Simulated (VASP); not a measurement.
# CdF2 (Fm-3m) in VASP: G0W0 quasiparticle levels with PBE

Aim: the G0W0 quasiparticle levels of CdF2 with PBE.

Program: VASP 6.6.1. These are calculated values, not measurements. Logs are shortened: lines on timing, memory, paths and dates and some standing lists are left out, and cuts for length are marked.

## (1) The cell of the first run

Symmetry: Fm-3m, No. 225, cubic system. Conventional cell: a = 5.388 Å, b = 5.388 Å, c = 5.388 Å, α = 90.00°, β = 90.00°, γ = 90.00°. Cd (site symmetry m-3m) has 8 F at 2.33 Å within 3.1 Å. F (site symmetry -43m) has 4 Cd at 2.33 Å and 6 F at 2.69 Å within 3.1 Å.

## (2) G0W0 quasiparticle levels, PBE

POSCAR

```
CdF2
1.0
    0.0000000000      2.6941776810      2.6941776810
    2.6941776810      0.0000000000      2.6941776810
    2.6941776810      2.6941776810      0.0000000000
Cd F
1 2
Direct
    0.0000000000      0.0000000000      0.0000000000
    0.2500000000      0.2500000000      0.2500000000
    0.7500000000      0.7500000000      0.7500000000
```

INCAR.step1

```
PREC     = Accurate       # precision mode
ENCUT    = 500            # plane-wave cutoff, eV
EDIFF    = 1E-8           # SCF threshold, eV
ISMEAR   = 0              # smearing method
SIGMA    = 0.01           # smearing width, eV
LREAL    = False          # projectors in reciprocal space
LASPH    = True           # aspherical terms in the spheres
NELM     = 80             # most SCF steps
ALGO     = Normal         # electronic algorithm
LWAVE    = True           # write WAVECAR
LCHARG   = False          # write CHGCAR
GGA      = PE             # functional
```

INCAR.step2

```
PREC     = Accurate       # precision mode
ENCUT    = 500            # plane-wave cutoff, eV
EDIFF    = 1E-8           # SCF threshold, eV
ISMEAR   = 0              # smearing method
SIGMA    = 0.01           # smearing width, eV
LREAL    = False          # projectors in reciprocal space
LASPH    = True           # aspherical terms in the spheres
NELM     = 1              # most SCF steps
ALGO     = Exact          # electronic algorithm
LWAVE    = True           # write WAVECAR
LCHARG   = False          # write CHGCAR
GGA      = PE             # functional
NBANDS   = 65             # bands
LOPTICS  = True           # frequency-dependent dielectric function
ISTART   = 1
```

INCAR.step3

```
PREC     = Accurate       # precision mode
ENCUT    = 500            # plane-wave cutoff, eV
EDIFF    = 1E-8           # SCF threshold, eV
ISMEAR   = 0              # smearing method
SIGMA    = 0.01           # smearing width, eV
LREAL    = False          # projectors in reciprocal space
LASPH    = True           # aspherical terms in the spheres
ALGO     = EVGW0          # electronic algorithm
LWAVE    = False          # write WAVECAR
LCHARG   = False          # write CHGCAR
GGA      = PE             # functional
NELMGW   = 1            
NBANDS   = 65             # bands
ENCUTGW  = 200.0          # cutoff of the response function
NOMEGA   = 48             # frequency points
PRECFOCK = Fast         
ISTART   = 1            
NBANDSGW = 21
```

KPOINTS

```
regular mesh
0
Gamma
  4 4 4
```

Potentials or basis: VASP PAW PBE potentials, release 64 (Cd_GW, F_GW).

The run is started by

```bash
$ cat potpaw_PBE.64/Cd_GW/POTCAR potpaw_PBE.64/F_GW/POTCAR > POTCAR
$ cp INCAR.step1 INCAR
$ mpirun -np 1 vasp_std > vasp.out
$ cp INCAR.step2 INCAR
$ mpirun -np 1 vasp_std > vasp.out
$ cp INCAR.step3 INCAR
$ mpirun -np 1 vasp_std > vasp.out
```

OUTCAR:

```text
PREC = Accurate
   ENCUT = 500
   EDIFF = 1E-8
   ISMEAR = 0
   LREAL = False
   LASPH = True
   GGA = PE
   NELMGW = 1
   ENCUTGW = 200.0
   PRECFOCK = Fast
   ISTART = 1

 ion  position               nearest neighbor table
   1  0.000  0.000  0.000-   2 2.33   3 2.33   3 2.33   3 2.33   3 2.33   2 2.33   2 2.33   2 2.33

   2  0.250  0.250  0.250-   1 2.33   1 2.33   1 2.33   1 2.33
   3  0.750  0.750  0.750-   1 2.33   1 2.33   1 2.33   1 2.33

  LATTYP: Found a face centered cubic cell.
 ALAT       =     5.3883553620

  Lattice vectors:

 A1 = (   0.0000000000,   2.6941776810,   2.6941776810)
 A2 = (   2.6941776810,   0.0000000000,   2.6941776810)
 A3 = (   2.6941776810,   2.6941776810,   0.0000000000)

Analysis of symmetry for initial positions (statically):
=====================================================================
 Subroutine PRICEL returns:
 Original cell was already a primitive cell.

 Routine SETGRP: Setting up the symmetry group for a
 face centered cubic supercell.

 Subroutine GETGRP returns: Found 48 space group operations
 (whereof 48 operations were pure point group operations)
 out of a pool of 48 trial point group operations.

The static configuration has the point symmetry O_h .

Analysis of symmetry for dynamics (positions and initial velocities):
=====================================================================
 Subroutine PRICEL returns:
 Original cell was already a primitive cell.

 Routine SETGRP: Setting up the symmetry group for a
 face centered cubic supercell.

 Subroutine GETGRP returns: Found 48 space group operations
 (whereof 48 operations were pure point group operations)
 out of a pool of 48 trial point group operations.

The dynamic configuration has the point symmetry O_h .

 Subroutine INISYM returns: Found 48 space group operations
 (whereof 48 operations are pure point group operations),
 and found     1 'primitive' translations

----------------------------------------------------------------------------------------

                                     Primitive cell

  volume of cell :      39.1119

  direct lattice vectors                    reciprocal lattice vectors
     0.000000000  2.694177681  2.694177681    -0.185585384  0.185585384  0.185585384
     2.694177681  0.000000000  2.694177681     0.185585384 -0.185585384  0.185585384
     2.694177681  2.694177681  0.000000000     0.185585384  0.185585384 -0.185585384

  length of vectors
     3.810142616  3.810142616  3.810142616     0.321443315  0.321443315  0.321443315

[... 37 lines left out ...]
 Following reciprocal coordinates:
            Coordinates               Weight
  0.000000  0.000000  0.000000      1.000000
  0.250000  0.000000  0.000000      8.000000
  0.500000  0.000000  0.000000      4.000000
  0.250000  0.250000  0.000000      6.000000
  0.500000  0.250000  0.000000     24.000000
 -0.250000  0.250000  0.000000     12.000000
  0.500000  0.500000  0.000000      3.000000
 -0.250000  0.500000  0.250000      6.000000
   k-points           NKPTS =      8   k-points in BZ     NKDIM =     64   number of bands    NBANDS=     65
   number of dos      NEDOS =    301   number of ions     NIONS =      3
   total plane-waves  NPLWV =  21952
   dimension x,y,z NGX =    28 NGY =   28 NGZ =   28
   dimension x,y,z NGXF=    56 NGYF=   56 NGZF=   56
   ions per type =               1   2
   NGX,Y,Z   is equivalent  to a cutoff of  12.22, 12.22, 12.22 a.u.
   NGXF,Y,Z  is equivalent  to a cutoff of  24.43, 24.43, 24.43 a.u.
 SYSTEM =  unknown system
   PREC   = accura    normal or accurate (medium, high low for compatibility)
   ISTART =      1    job   : 0-new  1-cont  2-samecut
   ICHARG =      0    charge: 1-file 2-atom 10-const
   ISPIN  =      1    spin polarized calculation?
   LNONCOLLINEAR =      F non collinear calculations
   LSORBIT =      F    spin-orbit coupling
   LASPH  =      T    aspherical Exc in radial PAW
   ENCUT  =  500.0 eV  36.75 Ry    6.06 a.u.   6.95  6.95  6.95*2*pi/ulx,y,z
   NELM   =     60;   NELMIN=  2; NELMDL=  0     # of ELM steps
   EDIFF  = 0.1E-07   stopping-criterion for ELM
   LREAL  =      F    real-space projection
   EDIFFG = 0.1E-06   stopping-criterion for IOM
   NSW    =      0    number of steps for IOM
   IBRION =     -1    ionic relax: 0-MD 1-quasi-New 2-CG
   NFREE  =      0    steps in history (QN), initial steepest desc. (CG)
   ISIF   =      0    stress and relaxation
   ISYM   =      3    0-nonsym 1-usesym 2-fastsym
   POTIM  = 0.5000    time-step for ionic-motion
   TEBEG  =    0.0;   TEEND  =   0.0 temperature during run
   PSTRESS=    0.0 pullay stress
   NELECT =      26.0000    total number of electrons
   NUPDOWN=      -1.0000    fix difference up-down
   EMIN   =  10.00;   EMAX   =-10.00  energy-range for DOS
   EFERMI =   0.00;   METHOD = LEGACY
   ISMEAR =     0;   SIGMA  =   0.01  broadening in eV -4-tet -1-fermi 0-gaus
   EFERMI_NEDOS =   21; number of points for ismear=-14 and -15
   IALGO  =     38    algorithm
   IMIX   =      4    mixing-type and parameters
     AMIX     =   0.40;   BMIX     =  1.00
     AMIX_MAG =   1.60;   BMIX_MAG =  1.00
  volume/ion in A,a.u.               =      13.04        87.98
  Fermi-wavevector in a.u.,A,eV,Ry     =   1.428772  2.699988 27.774804  2.041391
  Thomas-Fermi vector in A             =   2.548798
   LORBIT       =      0    0 simple, 1 ext, 2 COOP (PROOUT), +10 PAW based schemes
   GGA     = PE    functional components
   LHFCALC =     T    Hartree Fock is set to
   PRECFOCK=fast      Normal, Fast or Accurate (Low or Medium for compatibility)
   ENCUT4O =  -1.0   cutoff for four orbital integrals eV
   NKREDX  =     1    reduce k-point grid by
   NKREDY  =     1    reduce k-point grid by
   NKREDZ  =     1    reduce k-point grid by
   AEXX    =    1.0000 exact exchange contribution
   HFSCREEN=    0.0000 screening length (either q_TF or 0.3 A-1)
   HFSCREENC=   0.0000 screening length for correlation (either q_TF or 0.3 A-1)
   ENCUTFOCK=  -1.0 apply spherical cutoff to Coloumb kernel
   IVDW    =     0    specifies the selected vdW correction
   LEPSILON=     F    determine dielectric tensor
   LRPA    =     F    only Hartree local field effects (RPA)
   LRPAFORCE           =     F    calculate RPA forces
   ENCUTGW             = 200.0    cutoff for response function in eV
   ENCUTGWSOFT         = 160.0    soft cutoff for Coulomb kernel in GW response function in eV
   ENCUTLF             =  -1.0    cutoff for local field effects
   NELMGW              =     1    number of iterations in solving QP/BSE equation
   NELMHF              =     1    number of iterations in the inner HF iteration
   NKREDLFX            =     1    NKREDLFY  =   1   NKREDLFZ  =   1
 non-spin polarized calculation
 Gauss-broadening in eV      SIGMA  =   0.01
  energy-cutoff  :      500.00
  volume of cell :       39.11
 maximum number of plane-waves:      1003
  NGX = 16; NGY = 16; NGZ = 16
   NGX = 13   NGY = 13   NGZ = 13
 maximum number of plane-waves:       259

 QP shifts <psi_nk| G(iteration)W_0 |psi_nk>: iteration 1
 for sc-GW calculations column KS-energies equals QP-energies in previous step
 and V_xc(KS)=  KS-energies - (<T + V_ion + V_H > + <T+V_H+V_ion>^1  + <V_x>^1)

 k-point   1 :       0.0000    0.0000    0.0000
  band No.  KS-energies  QP-energies   sigma(KS)   V_xc(KS)     V^pw_x(r,r')   Z            occupation Imag(sigma)

      1     -19.9983     -22.6981     -26.0887     -22.1880     -36.2884       0.6921       2.0000       1.1470
      2     -18.8975     -21.6060     -27.5530     -23.5501     -37.5844       0.6766       2.0000       1.0182
      3      -4.7972      -7.4797     -19.8180     -16.2358     -24.7294       0.7489       2.0000       0.7765
      4      -4.7972      -7.4797     -19.8180     -16.2358     -24.7294       0.7489       2.0000       0.7765
      5      -4.7972      -7.4797     -19.8180     -16.2358     -24.7294       0.7489       2.0000       0.7765
      6      -3.5848      -6.8128     -19.4973     -15.4783     -23.3096       0.8032       2.0000       0.8278
[... 188 lines left out ...]
     20      21.8538      23.5136      -8.5585     -10.5269      -4.3905       0.8432       0.0000      -0.2724
     21      21.8538      23.5136      -8.5585     -10.5269      -4.3905       0.8432       0.0000      -0.2724
```

OUTCAR.step1:

```text
PREC = Accurate
   ENCUT = 500
   EDIFF = 1E-8
   ISMEAR = 0
   LREAL = False
[... 366 lines left out ...]
      0.00000      0.00000      0.00000        -0.000000     -0.000000      0.000000
      1.34709      1.34709      1.34709         0.000000      0.000000      0.000000
      4.04127      4.04127      4.04127        -0.000000     -0.000000     -0.000000
 -----------------------------------------------------------------------------------
    total drift:                                0.000000      0.000000      0.000000

  FREE ENERGIE OF THE ION-ELECTRON SYSTEM (eV)
  ---------------------------------------------------
  free  energy   TOTEN  =       -10.9469200556 eV

  energy  without entropy=      -10.9469200556  energy(sigma->0) =      -10.94692006
```

Wall time 2.3 min (1 thread of Intel Xeon 6975P-C, shared host); peak memory 0.37 GiB.

Results:

```
Band gap on the k mesh, mean-field level : 3.09 eV, indirect (least direct gap 3.58 eV)
Quasiparticle gap                        : 5.41 eV
Least direct quasiparticle gap           : 6.34 eV
```

Caveat: the k points lie up to 0.50 Å⁻¹ apart; bands, screening cutoff and mesh are small and nothing is extrapolated, so the quasiparticle values aren't converged. A k mesh can miss the band edges.
